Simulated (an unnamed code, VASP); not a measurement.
**One calculation of Te, two programs**

```
Te
1.0
     4.61871    0.00000    0.00000
    -2.30936    3.99992    0.00000
     0.00000    0.00000    5.90682
Te
3
Direct
  0.74638 0.00000 0.33333
  0.00000 0.74638 0.66667
  0.25362 0.25362 0.00000
```

Alike in both runs: functional r2SCAN; k mesh 9 × 9 × 6; occupations gaussian, width 0.02 eV; no spin polarisation.

The unnamed code relaxed the structure, and its values are those at the end. VASP's run is a single point on that final structure, the one shown.

|  | VASP | unnamed code |
| --- | --- | --- |
| version | VASP 6.6.1 | unnamed code |
| potentials or method | VASP PAW PBE potentials, release 64 (Te) | scalar-relativistic, plane waves, PAW |
| plane-wave cutoff (eV) | 550 | 500 |
| valence electrons in the cell | 18 | 48 |

|  | VASP | unnamed code | unnamed code less VASP |
| --- | --- | --- | --- |
| gap on the k mesh at the Fermi level (eV) | 0.55 | 0.59 | +0.033 |
| least direct gap on the mesh (eV) | 0.55 | 0.59 | +0.033 |
| pressure (GPa) | 0.0 | 0.0 | -0.04 |
| rms of the force components (eV/Å) | 0.017 | 0.000 | -0.0165 |

VASP's potentials were made for PBE, not for r2SCAN. The functional is the same, so the differences come from potentials, cutoffs and numerics. VASP's potentials hold 18 valence electrons a cell and the unnamed code's 48, so a difference there can come from the potentials and not from the codes.

Spin-orbit coupling is off throughout.
